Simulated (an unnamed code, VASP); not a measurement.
# FeO2 in VASP and in the unnamed code

```
Fe O
1.0
     3.50046    0.00000    0.00000
    -1.75023    3.03149    0.00000
     0.00000    0.00000    2.60861
Fe O
1 2
Cartesian
  0.0000 0.0000 0.0000
  0.0000 2.0210 1.3043
  1.7502 1.0105 1.3043
```

Alike in both runs: functional PBE; k mesh 6 × 6 × 8; occupations gaussian, width 0.1 eV; collinear spin.

The unnamed code relaxed the structure, and its values are those at the end. VASP's run is a single point on that final structure, the one shown.

|  | VASP | unnamed code |
| --- | --- | --- |
| version | VASP 6.6.1 | unnamed code |
| potentials or method | VASP PAW PBE potentials, release 64 (Fe_sv, O_h) | scalar-relativistic, plane waves, PAW |
| plane-wave cutoff (eV) | 1340 | 420 |
| valence electrons in the cell | 28 | 28 |

VASP gave:

* gap on the k mesh at the Fermi level (eV): none
* pressure (GPa): -0.4
* net moment per atom (μB): 1.36
* size of the moment on the site where the two differ most (μB): 3.49

**Question.** Estimate the unnamed code's values.

**Answer.** gap on the k mesh at the Fermi level (eV): none; pressure (GPa): 0.1; net moment per atom (μB): 1.36; size of the moment on the site where the two differ most (μB): 3.58.

Site moments also hang on the region over which each program counts them. A gap of «none» marks a metal or a gap that the smearing closes.

Time and hardware:

- unnamed code: 28 s of wall time on 1 thread of an Intel Xeon 6975P-C (Granite Rapids), started by `dft run input.yaml --threads 1 --pin off --max-ram 2560MiB --backend cpu --events-out ev --progress --plain --runs-dir out`.

Each time is that of a single run on a host shared with other jobs, which can slow it. The unnamed code's time covers its whole relaxation, of 8 steps. The unnamed code was a development build. These times show the scale of the cost.
